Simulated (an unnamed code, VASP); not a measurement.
Two plane-wave programs on AlGa2N3

```
Al Ga N
1.0
    -1.70134    1.70134    7.21815
     1.70134   -1.70134    7.21815
     1.70134    1.70134   -7.21815
Al Ga N
1 2 3
Cartesian
  0.0000 0.0000 0.0000
  0.0000 0.0000 9.6242
  0.0000 0.0000 4.8121
  0.0000 0.0000 2.4061
  0.0000 0.0000 12.0303
  0.0000 0.0000 7.2182
```

Alike in both runs: task single point; functional PBE; k mesh 8 × 8 × 8; occupations gaussian, width 0.1 eV; no spin polarisation.

```csv
,VASP,unnamed code
version,VASP 6.6.1,unnamed code
potentials or method,"VASP PAW PBE potentials, release 64 (Al, Ga_d, N)","scalar-relativistic, plane waves, PAW"
plane-wave cutoff (eV),520,420
valence electrons in the cell,44,44
```

The unnamed code gave:

* gap on the k mesh at the Fermi level (eV): none
* rms of the force components (eV/Å): 0.134

**Question.** Which values does VASP return?

**Answer.** gap on the k mesh at the Fermi level (eV): none; rms of the force components (eV/Å): 0.137.

Atom by atom the forces differ by 0.003 eV/Å (rms over components). A gap of «none» marks a metal or a gap that the smearing closes.

How long it took:

|  | VASP | unnamed code |
| --- | --- | --- |
| wall time | not given | 16 s |
| run on | 1 core | 1 thread |
| processor | Intel Xeon 6975P-C (Granite Rapids) | Intel Xeon at 2.5 GHz (Skylake/Cascade Lake) |
| launch command | `mpirun -np 1 vasp_std > vasp.out` | `dft run input.yaml --threads 1 --pin off --max-ram 2560MiB --backend cpu --events-out ev --progress --plain --runs-dir out` |

Each time is that of a single run on a shared host, so it is rough. A run may also have computed things that aren't shown. The unnamed code was a development build.
